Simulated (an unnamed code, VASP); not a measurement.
**W: VASP beside the unnamed code**

```
W
1.0
    -1.77041    1.77041    1.25168
     1.77041   -1.77041    1.25168
     1.77041    1.77041   -1.25168
W
1
Direct
  0.00000 0.00000 0.00000
```

Alike in both runs: task single point; functional PBEsol; k mesh 30 × 30 × 30; occupations gaussian, width 0.15 eV; no spin polarisation.

```csv
,VASP,unnamed code
version,VASP 6.6.1,unnamed code
potentials or method,"VASP PAW PBE potentials, release 64 (W_sv)","scalar-relativistic, plane waves, PAW"
plane-wave cutoff (eV),520,420
valence electrons in the cell,14,14
```

```csv
,VASP,unnamed code,unnamed code less VASP
gap on the k mesh at the Fermi level (eV),none,none,-
pressure (GPa),19.2,18.2,-1.02
"traceless stress, the component that is largest in VASP (GPa)",37.28,36.40,-0.881
```

VASP's potentials were made for PBE, not for PBEsol. A gap of «none» marks a metal or a gap that the smearing closes. The functional is the same, so the differences come from potentials, cutoffs and numerics.

Spin-orbit coupling is off throughout.

Run times:

- unnamed code: 9.6 s of wall time on 1 thread of an Intel Xeon 6975P-C (Granite Rapids), started by `dft run input.yaml --threads 1 --pin off --max-ram 2560MiB --backend cpu --events-out ev --progress --plain --runs-dir out`.

Each run was timed once on a host shared with other jobs, which can slow it. A time includes anything else that the run computed. The unnamed code was a development build. These times show the scale of the cost.
